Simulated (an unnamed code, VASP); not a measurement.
# Two plane-wave programs on KCd2P2

```xyz
5
Lattice="5.6312 0.0000 0.0000 -2.8156 4.8768 0.0000 0.0000 0.0000 5.1228" Properties=species:S:1:pos:R:3 pbc="T T T"
K     0.0000    0.0000    0.0000
Cd    0.0000    3.2512    2.5614
Cd    2.8156    1.6256    2.5614
P     0.0000    3.2512    0.0000
P     2.8156    1.6256    0.0000
```

Alike in both runs: functional PBE; k mesh 12 × 12 × 8; occupations gaussian, width 0.1 eV; no spin polarisation.

The unnamed code relaxed the structure, and its values are those at the end. VASP's run is a single point on that final structure, the one shown.

|  | VASP | unnamed code |
| --- | --- | --- |
| version | VASP 6.6.1 | unnamed code |
| potentials or method | VASP PAW PBE potentials, release 64 (K_sv, Cd, P) | scalar-relativistic, plane waves, PAW |
| plane-wave cutoff (eV) | 500 | 420 |
| valence electrons in the cell | 43 | 59 |

|  | VASP | unnamed code | unnamed code less VASP |
| --- | --- | --- | --- |
| gap on the k mesh at the Fermi level (eV) | none | none | - |
| pressure (GPa) | 0.2 | 0.0 | -0.16 |

A gap of «none» marks a metal or a gap that the smearing closes. With one functional, cell and mesh, what is left measures potentials, basis and numerics. VASP's potentials hold 43 valence electrons a cell and the unnamed code's 59, so a difference there can come from the potentials and not from the codes.

Run times:

|  | unnamed code | VASP |
| --- | --- | --- |
| wall time | 69 s | not given |
| run on | 1 thread | 1 core |
| processor | Intel Xeon 6975P-C (Granite Rapids) | Intel Xeon Platinum 8375C (Ice Lake) |
| launch command | `dft run input.yaml --threads 1 --pin off --max-ram 2560MiB --backend cpu --events-out ev --progress --plain --runs-dir out` | `mpirun -np 1 vasp_std > vasp.out` |

Each time is that of a single run on a host shared with other jobs, which can slow it. The unnamed code's time covers its whole relaxation, of 5 steps. The unnamed code was a development build.
